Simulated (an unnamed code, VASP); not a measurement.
GaAs: VASP beside the unnamed code

```
Ga As
1.0
     0.00000    2.69589    2.69589
     2.69589    0.00000    2.69589
     2.69589    2.69589    0.00000
Ga As
1 1
Direct
  0.00000 0.00000 0.00000
  0.50000 0.50000 0.50000
```

Alike in both runs: task single point; functional PBE; k mesh 9 × 9 × 9; occupations fermi-dirac, width 0.05 eV; no spin polarisation.

|  | VASP | unnamed code |
| --- | --- | --- |
| version | VASP 6.6.1 | unnamed code |
| potentials or method | VASP PAW PBE potentials, release 64 (Ga_d, As) | unnamed-code PAW soft_1 |
| plane-wave cutoff (eV) | 500 | 420 |
| valence electrons in the cell | 18 | 28 |

|  | VASP | unnamed code | unnamed code less VASP |
| --- | --- | --- | --- |
| gap on the k mesh at the Fermi level (eV) | none | none | - |
| pressure (GPa) | 0.2 | 0.0 | -0.16 |

A gap of «none» marks a metal or a gap that the smearing closes. VASP's potentials hold 18 valence electrons a cell and the unnamed code's 28, so a difference there can come from the potentials and not from the codes.

Run times:

|  | VASP | unnamed code |
| --- | --- | --- |
| wall time | not given | 1.7 s |
| run on | 1 core | 1 thread |
| processor | AMD EPYC 7R13 (Zen 3) | Intel Xeon at 2.3 GHz |
| launch command | `mpirun -np 1 vasp_std > vasp.out` | `dft run input.yaml --threads 1 --pin off --max-ram 3584MiB --backend cpu --events-out ev --progress --plain --runs-dir out` |

Each run was timed once on a host shared with other jobs, which can slow it. A run may also have computed things that aren't shown. The unnamed code was a development build.
